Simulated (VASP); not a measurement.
Wanted: the native input for a VASP 6.6.1 run.

| Item | Value |
| --- | --- |
| Task | single point |
| Functional | PBEsol |
| Potentials or basis | VASP PAW PBE potentials, release 64 (Y_sv, Al, N) |
| Cutoff | 600 eV |
| k mesh | 6 × 6 × 6 |
| Occupations | gaussian, width 0.02 eV |
| Spin | no spin polarisation |
| Dipole correction | no |
| Further INCAR settings | ALGO = Normal; EDIFF = 1e-06; NBANDS = 50 |

The structure of YAl7N8 lies in POSCAR:

```
YAl7N8
1.0
    3.1980000000      0.0000000000      5.0842500000
    3.1980000000      0.0000000000     -5.0842500000
   -3.1980000000      5.5390984826      0.0000000000
Y Al N
1 7 8
Direct
    0.1691380747      0.1712651729      0.3404032476
    0.1717317992      0.1744710030      0.8351970617
    0.6611303178      0.6659754508      0.3271057686
    0.6607260587      0.6634652625      0.8351970617
    0.0846506529      0.5803523091      0.1598723203
    0.5795200112      0.0752216674      0.1598723203
    0.0788423201      0.5942209260      0.6730632462
    0.5920195606      0.0774686269      0.6694881875
    0.3816882049      0.9547318960      0.3364201009
    0.8596929781      0.4712473654      0.3309403434
    0.3579418006      0.9822868659      0.8311332739
    0.8488464080      0.4731914733      0.8311332739
    0.2819671606      0.4088800511      0.1491814319
    0.2782552793      0.4245112704      0.7027665497
    0.7403013808      0.8672142712      0.1491814319
    0.7815479924      0.8874963880      0.6690443805
```

These files were run (other wordings do the same):

INCAR

```
SYSTEM = YAl7N8
  PREC = Accurate
  ENCUT = 600
  EDIFF = 1E-6
  ISMEAR = 0
  SIGMA = 0.02
  LREAL = .False.
  LASPH = .True.
  NELM = 120
  ALGO = Normal
  ISIF = 2
  LWAVE = .False.
  LCHARG = .False.
  GGA = PS
  NBANDS = 50
  GGA_COMPAT = .False.
```

KPOINTS

```
regular mesh
0
Gamma
  6 6 6
  0 0 0
```

Potentials or basis: VASP PAW PBE potentials, release 64 (Y_sv, Al, N).

Launch:

```console
$ cat potpaw_PBE.64/Y_sv/POTCAR potpaw_PBE.64/Al/POTCAR potpaw_PBE.64/N/POTCAR > POTCAR
$ mpirun -np 1 vasp_std > vasp.out
```

Results of the run:

The pressure is 0.4 GPa, the largest force is 0.016 eV/Å and the band gap on the k mesh is 3.15 eV (least direct gap 3.32 eV).

Caveat: the PAW data sets were made with another functional, which shifts forces and pressure a little.

Wall time 25 min on 1 thread of Oxide Virtual Turin-like Processor, on a shared host, peak memory 0.75 GiB.
